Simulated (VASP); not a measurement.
Here is a VASP 6.6.1 calculation.

INCAR

```
ALGO = Normal
EDIFF = 1E-6
ENCUT = 750
GGA = PE
GGA_COMPAT = F
ISIF = 2
ISMEAR = 0
LASPH = T
LCHARG = F
LREAL = F
LWAVE = F
NBANDS = 26
NELM = 120
PREC = Accurate
SIGMA = 0.2
```

The input KPOINTS:

```
k-points
0
Gamma
  4 4 3
```

The input POSCAR:

```
Li2B3
1.0
    3.4016281838      0.0000000000      0.0000000000
   -1.7008140919      2.9458964214      0.0000000000
    0.0000000000      0.0000000000      7.8879669751
Li B
4 6
Direct
    0.0000000000      0.0000000000      0.4403779174
    0.0000000000      0.0000000000      0.9403779174
    0.3333333333      0.6666666667      0.8088269013
    0.6666666667      0.3333333333      0.3088269013
    0.0000000000      0.0000000000      0.1901484757
    0.0000000000      0.0000000000      0.6901484757
    0.3333333333      0.6666666667      0.5397421036
    0.6666666667      0.3333333333      0.0397421036
    0.3333333333      0.6666666667      0.3190709920
    0.6666666667      0.3333333333      0.8190709920
```

Potentials or basis: VASP PAW PBE potentials, release 64 (Li_sv, B).

Command:

```bash
$ cat potpaw_PBE.64/Li_sv/POTCAR potpaw_PBE.64/B/POTCAR > POTCAR
$ mpirun -np 1 vasp_std > vasp.out
```

Task: Predict the band gap on the k mesh.

Result: Zero (bands 15 and 16 overlap by 2.13 eV).

Task: Estimate the largest force.

Result: 0.051 eV/Å.

Stress tensor (GPa, compression positive):
```
0.35 0.00 0.00
0.00 0.35 0.00
0.00 0.00 0.46
```

Caveat: the k points lie up to 0.53 Å⁻¹ apart, too coarse for converged energies and pressures of a metal.

The PBE single point behind this (10 atoms in its input) took 36 s (wall time) on one MPI rank of AMD EPYC 7R13. The host was shared with other jobs, which can slow a run.
